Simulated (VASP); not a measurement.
Input of a VASP 6.6.1 run:

INCAR

```
SYSTEM = AcAs
PREC = Accurate
ENCUT = 500
EDIFF = 1E-6
ISMEAR = 0
SIGMA = 0.05
LREAL = .False.
LASPH = .True.
NELM = 200
ALGO = Normal
ISIF = 2
LWAVE = .False.
LCHARG = .True.
GGA = PS
LELF = .True.
LVHAR = .True.
NBANDS = 15
GGA_COMPAT = .False.
LMAXMIX = 6
```

Contents of KPOINTS:

```
regular mesh
0
Gamma
  6 6 6
  0 0 0
```

File POSCAR:

```
AcAs
1.0
    0.0000000000      3.5258435253      3.5258435253
    3.5258435253      0.0000000000      3.5258435253
    3.5258435253      3.5258435253      0.0000000000
Ac As
1 1
Direct
    0.0000000000      0.0000000000      0.0000000000
    0.2500000000      0.2500000000      0.2500000000
```

Potentials or basis: VASP PAW PBE potentials, release 64 (Ac, As).

Command:

```sh
$ cat potpaw_PBE.64/Ac/POTCAR potpaw_PBE.64/As/POTCAR > POTCAR
$ mpirun -np 1 vasp_std > vasp.out
```

(1) Predict the pressure.

(2) What does it give for the band gap on the k mesh?

Answers

(1) -1.4 GPa.

(2) 0.99 eV (least direct gap 1.41 eV).

Caveat: the PAW data sets were made with another functional, which shifts forces and pressure a little; spin-orbit coupling is left out, which moves the levels of the heavy elements.

Run time: the PBEsol single point behind this (2 atoms in its input) took 38 s (wall time) on one MPI rank of AMD EPYC 7R43 (Zen 3). The host was shared with other jobs, which can slow a run.
